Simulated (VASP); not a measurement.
# MoS2 (v_n3.pb) in VASP: single point with PBEsol+D3(BJ)

Aim: the single point of MoS2 (v_n3.pb) with PBEsol+D3(BJ).

Everything below comes from runs of VASP 6.6.1. Logs are shortened: lines on timing, memory, paths and dates and some standing lists are left out, and cuts for length are marked.

## (1) The cell of the first run

The cell holds a slab with vacuum, 3 atoms: a = 3.117 Å, b = 3.117 Å, c = 25.050 Å, α = 90.00°, β = 90.00°, γ = 120.00°.

## (2) Single point, PBEsol+D3(BJ)

INCAR reads:

```
ALGO = Normal
DIPOL = 0.5 0.5 0.649
EDIFF = 1E-6
ENCUT = 400
GGA = PS
GGA_COMPAT = F
IDIPOL = 3
ISIF = 2
ISMEAR = 0
IVDW = 12
LASPH = T
LCHARG = T
LDIPOL = T
LELF = T
LREAL = F
LVACPOTAV = T
LVHAR = T
LWAVE = F
NBANDS = 20
NELM = 120
NELMDL = -8
PREC = Accurate
SIGMA = 0.04
```

KPOINTS reads:

```
k-points
0
Gamma
  12 12 1
```

POSCAR reads:

```
MoS2
1.0
    3.1168850776      0.0000000000      0.0000000000
   -1.5584425388      2.6993016579      0.0000000000
    0.0000000000      0.0000000000     25.0498154914
S Mo
2 1
Direct
    0.3333333333      0.6666666667      0.5856054501
    0.3333333333      0.6666666667      0.7117920262
    1.0000000000      0.0000000000      0.6496031315
```

Potentials or basis: VASP PAW PBE potentials, release 64 (S, Mo_sv).

Command:

```bash
> cat potpaw_PBE.64/S/POTCAR potpaw_PBE.64/Mo_sv/POTCAR > POTCAR
> mpirun -np 1 vasp_std > vasp.out
```

OUTCAR:

```text
EDIFF = 1E-6
   ENCUT = 400
   GGA = PS
   ISIF = 2
   ISMEAR = 0
   IVDW = 12
   LASPH = T
   LREAL = F
   NELM = 120
   NELMDL = -8
   PREC = Accurate
 IVDW          = 12

 ion  position               nearest neighbor table
   1  0.333  0.667  0.586-   3 2.41   3 2.41   3 2.41
   2  0.333  0.667  0.712-   3 2.38   3 2.38   3 2.38
   3  0.000  0.000  0.650-   2 2.38   2 2.38   2 2.38   1 2.41   1 2.41   1 2.41

  LATTYP: Found a hexagonal cell.
 ALAT       =     3.1168850776
 C/A-ratio  =     8.0368107478

  Lattice vectors:

 A1 = (   3.1168850776,   0.0000000000,   0.0000000000)
 A2 = (  -1.5584425388,   2.6993016579,   0.0000000000)
 A3 = (   0.0000000000,   0.0000000000,  25.0498154914)

Analysis of symmetry for initial positions (statically):
=====================================================================
 Subroutine PRICEL returns:
 Original cell was already a primitive cell.

 Routine SETGRP: Setting up the symmetry group for a
 hexagonal supercell.

 Subroutine GETGRP returns: Found  6 space group operations
 (whereof  6 operations were pure point group operations)
 out of a pool of 24 trial point group operations.

The static configuration has the point symmetry C_3v.

Analysis of symmetry for dynamics (positions and initial velocities):
=====================================================================
 Subroutine PRICEL returns:
 Original cell was already a primitive cell.

 Routine SETGRP: Setting up the symmetry group for a
 hexagonal supercell.

 Subroutine GETGRP returns: Found  6 space group operations
 (whereof  6 operations were pure point group operations)
 out of a pool of 24 trial point group operations.

The dynamic configuration has the point symmetry C_3v.

 Subroutine INISYM returns: Found  6 space group operations
 (whereof  6 operations are pure point group operations),
 and found     1 'primitive' translations

----------------------------------------------------------------------------------------

                                     Primitive cell

  volume of cell :     210.7544

  direct lattice vectors                    reciprocal lattice vectors
     3.116885078  0.000000000  0.000000000     0.320833132  0.185233095  0.000000000
    -1.558442539  2.699301658  0.000000000     0.000000000  0.370466190  0.000000000
     0.000000000  0.000000000 25.049815491     0.000000000  0.000000000  0.039920454

  length of vectors
     3.116885078  3.116885078 25.049815491     0.370466190  0.370466190  0.039920454

  position of ions in fractional coordinates (direct lattice)
     0.333333333  0.666666667  0.585605450
     0.333333333  0.666666667  0.711792026
     0.000000000  0.000000000  0.649603132

  ion indices of the primitive-cell ions
   primitive index   ion index
                 1           1
                 2           2
                 3           3

----------------------------------------------------------------------------------------

 KPOINTS: k-points

Automatic generation of k-mesh.
 Grid dimensions read from file:
 generate k-points for:   12   12    1

 Generating k-lattice:

  Cartesian coordinates                     Fractional coordinates (reciprocal lattice)
     0.026736094  0.015436091  0.000000000     0.083333333  0.000000000  0.000000000
     0.000000000  0.030872182  0.000000000     0.000000000  0.083333333  0.000000000
     0.000000000  0.000000000  0.039920454     0.000000000  0.000000000  1.000000000

  Length of vectors
     0.030872182  0.030872182  0.039920454

  Shift w.r.t. Gamma in fractional coordinates (k-lattice)
     0.000000000  0.000000000  0.000000000

 Subroutine IBZKPT returns following result:
 ===========================================

 Found     19 irreducible k-points:

 Following reciprocal coordinates:
            Coordinates               Weight
  0.000000  0.000000  0.000000      1.000000
  0.083333  0.000000  0.000000      6.000000
  0.166667  0.000000  0.000000      6.000000
  0.250000  0.000000  0.000000      6.000000
  0.333333  0.000000  0.000000      6.000000
  0.416667  0.000000  0.000000      6.000000
[... 11 lines left out ...]
  0.333333  0.250000  0.000000     12.000000
  0.333333  0.333333  0.000000      2.000000
   k-points           NKPTS =     19   k-points in BZ     NKDIM =     19   number of bands    NBANDS=     20
   number of dos      NEDOS =    301   number of ions     NIONS =      3
   total plane-waves  NPLWV =  67200
   dimension x,y,z NGX =    20 NGY =   20 NGZ =  168
   dimension x,y,z NGXF=    40 NGYF=   40 NGZF=  336
   ions per type =               2   1
   NGX,Y,Z   is equivalent  to a cutoff of  10.67, 10.67, 11.15 a.u.
   NGXF,Y,Z  is equivalent  to a cutoff of  21.33, 21.33, 22.30 a.u.
 SYSTEM =  unknown system
   PREC   = accura    normal or accurate (medium, high low for compatibility)
   ISTART =      0    job   : 0-new  1-cont  2-samecut
   ICHARG =      2    charge: 1-file 2-atom 10-const
   ISPIN  =      1    spin polarized calculation?
   LNONCOLLINEAR =      F non collinear calculations
   LSORBIT =      F    spin-orbit coupling
   LASPH  =      T    aspherical Exc in radial PAW
   ENCUT  =  400.0 eV  29.40 Ry    5.42 a.u.   5.08  5.08 40.85*2*pi/ulx,y,z
   NELM   =    120;   NELMIN=  2; NELMDL= -8     # of ELM steps
   EDIFF  = 0.1E-05   stopping-criterion for ELM
   LREAL  =      F    real-space projection
   EDIFFG = 0.1E-04   stopping-criterion for IOM
   NSW    =      0    number of steps for IOM
   IBRION =     -1    ionic relax: 0-MD 1-quasi-New 2-CG
   NFREE  =      0    steps in history (QN), initial steepest desc. (CG)
   ISIF   =      2    stress and relaxation
   ISYM   =      2    0-nonsym 1-usesym 2-fastsym
   POTIM  = 0.5000    time-step for ionic-motion
   TEBEG  =    0.0;   TEEND  =   0.0 temperature during run
   PSTRESS=    0.0 pullay stress
   NELECT =      26.0000    total number of electrons
   NUPDOWN=      -1.0000    fix difference up-down
   EMIN   =  10.00;   EMAX   =-10.00  energy-range for DOS
   EFERMI =   0.00;   METHOD = LEGACY
   ISMEAR =     0;   SIGMA  =   0.04  broadening in eV -4-tet -1-fermi 0-gaus
   EFERMI_NEDOS =   21; number of points for ismear=-14 and -15
   IALGO  =     38    algorithm
   IMIX   =      4    mixing-type and parameters
     AMIX     =   0.40;   BMIX     =  1.00
     AMIX_MAG =   1.60;   BMIX_MAG =  1.00
  volume/ion in A,a.u.               =      70.25       474.08
  Fermi-wavevector in a.u.,A,eV,Ry     =   0.814968  1.540066  9.036612  0.664172
  Thomas-Fermi vector in A             =   1.924970
   LORBIT       =      0    0 simple, 1 ext, 2 COOP (PROOUT), +10 PAW based schemes
   GGA     = PS    functional components
   LHFCALC =     F    Hartree Fock is set to
   AEXX    =    0.0000 exact exchange contribution
   IVDW    =    12    specifies the selected vdW correction
   LEPSILON=     F    determine dielectric tensor
   LRPA    =     F    only Hartree local field effects (RPA)
 non-spin polarized calculation
 Gauss-broadening in eV      SIGMA  =   0.04
  energy-cutoff  :      400.00
  volume of cell :      210.75
 maximum number of plane-waves:      3865
   NGX = 11   NGY = 11   NGZ = 81

 dipolmoment           0.000000      0.000000     -0.001263 electrons x Angstroem

 number of electron      26.0000003 magnetization

 dipolmoment           0.000000      0.000000      0.001555 electrons x Angstroem

 Free energy of the ion-electron system (eV)
  ---------------------------------------------------
  ext. energy  EPLUGINS =         0.00000000
  ---------------------------------------------------
  free energy    TOTEN  =       -23.40584821 eV

  energy without entropy =      -23.40584821  energy(sigma->0) =      -23.40584821

 E-fermi :  -2.3623     XC(G=0):  -3.1456

 val. band max:       -2.6692942652   @ k =   0.3333   0.3333   0.0000
 cond. band min:      -0.8159468606   @ k =   0.1667   0.1667   0.0000
 fundamental gap:      1.8533474046
 Fermi energy:        -2.3622954831

 k-point     1 :       0.0000    0.0000    0.0000
  band No.  band energies     occupation
      1     -63.3691      2.00000
      2     -37.5964      2.00000
      3     -37.2978      2.00000
      4     -37.2978      2.00000
      5     -16.9379      2.00000
      6     -15.6357      2.00000
[... 12 lines left out ...]
     19       2.9259      0.00000
     20       3.3635      0.00000

 k-point     2 :       0.0833    0.0000    0.0000
  band No.  band energies     occupation
      1     -63.3658      2.00000
      2     -37.5902      2.00000
      3     -37.3296      2.00000
      4     -37.3050      2.00000
      5     -16.8253      2.00000
      6     -15.5867      2.00000
[... 12 lines left out ...]
     19       3.0692      0.00000
     20       3.5241      0.00000

 k-point     3 :       0.1667    0.0000    0.0000
  band No.  band energies     occupation
      1     -63.3567      2.00000
      2     -37.5729      2.00000
      3     -37.4161      2.00000
      4     -37.3246      2.00000
      5     -16.5041      2.00000
      6     -15.4472      2.00000
[... 12 lines left out ...]
     19       3.4857      0.00000
     20       3.9544      0.00000

 k-point     4 :       0.2500    0.0000    0.0000
  band No.  band energies     occupation
      1     -63.3442      2.00000
      2     -37.5495      2.00000
      3     -37.5324      2.00000
      4     -37.3513      2.00000
      5     -16.0253      2.00000
      6     -15.2406      2.00000
[... 314 lines left out ...]
 k-point    18 :       0.3333    0.2500    0.0000
  band No.  band energies     occupation
      1     -63.3147      2.00000
      2     -37.6799      2.00000
      3     -37.5394      2.00000
      4     -37.4933      2.00000
      5     -14.6549      2.00000
      6     -14.5602      2.00000
[... 12 lines left out ...]
     19       5.6128      0.00000
     20       6.6936      0.00000

 k-point    19 :       0.3333    0.3333    0.0000
  band No.  band energies     occupation
      1     -63.3130      2.00000
      2     -37.6442      2.00000
      3     -37.5945      2.00000
      4     -37.4901      2.00000
      5     -14.5901      2.00000
      6     -14.4828      2.00000
[... 12 lines left out ...]
     19       4.8793      0.00000
     20       6.9862      0.00000

------------------------ aborting loop because EDIFF is reached ----------------------------------------

 Edisp (eV)   -0.74819

 E8    (eV) :    -0.4906

  FORCE on cell =-STRESS in cart. coord.  units (eV):
  Direction    XX          YY          ZZ          XY          YZ          ZX
  --------------------------------------------------------------------------------------
  -------------------------------------------------------------------------------------
  Total      -0.42173    -0.42173    -1.09433    -0.00000     0.00000     0.00000
  in kB      -3.20601    -3.20601    -8.31923    -0.00000     0.00000     0.00000
  external pressure =       -4.91 kB  Pullay stress =        0.00 kB

 VOLUME and BASIS-vectors are now :
 -----------------------------------------------------------------------------
  energy-cutoff  :      400.00
  volume of cell :      210.75
      direct lattice vectors                 reciprocal lattice vectors
     3.116885078  0.000000000  0.000000000     0.320833132  0.185233095  0.000000000
    -1.558442539  2.699301658  0.000000000     0.000000000  0.370466190  0.000000000
     0.000000000  0.000000000 25.049815491     0.000000000  0.000000000  0.039920454

 POSITION                                       TOTAL-FORCE (eV/Angst)
 -----------------------------------------------------------------------------------
     -0.00000      1.79953     14.66931        -0.000000      0.000000      0.654513
     -0.00000      1.79953     17.83026         0.000000     -0.000000      0.045071
      0.00000      0.00000     16.27244        -0.000000      0.000000     -0.699584
 -----------------------------------------------------------------------------------
    total drift:                               -0.000000      0.000000      0.000213

  FREE ENERGIE OF THE ION-ELECTRON SYSTEM (eV)
  ---------------------------------------------------
  free  energy   TOTEN  =       -24.1540376613 eV

  energy  without entropy=      -24.1540376613  energy(sigma->0) =      -24.15403766

 vacuum level on the upper side and lower side of the slab         3.229         3.196
```

Wall time 91 s (1 thread of Intel Xeon 6975P-C, shared host); peak memory 0.27 GiB.

Results:

```yaml
Free_energy: -24.1540 eV
Largest_force: 0.700 eV/Å
Band_gap_on_the_k_mesh: 1.85 eV, indirect (least direct gap 1.93 eV)
Dispersion_energy_per_atom: -0.249 eV
```

Forces on the atoms (eV/Å):
```
S    0.000  0.000  0.655
S    0.000  0.000  0.045
Mo   0.000  0.000 -0.700
```

Levels at points of the mesh, in eV from the valence-band top:
| k point | band 10 | band 11 | band 12 | band 13 | band 14 | band 15 | band 16 | band 17 |
| --- | --- | --- | --- | --- | --- | --- | --- | --- |
| (0.00, 0.00, 0.00) | -2.01 | -1.35 | -1.35 | -0.24 | 2.91 | 2.91 | 3.18 | 3.18 |
| (0.50, 0.00, 0.00) | -3.14 | -2.06 | -0.79 | -0.70 | 2.50 | 2.95 | 3.92 | 4.44 |

Caveat: the PAW data sets were made with another functional, which shifts forces and pressure a little.
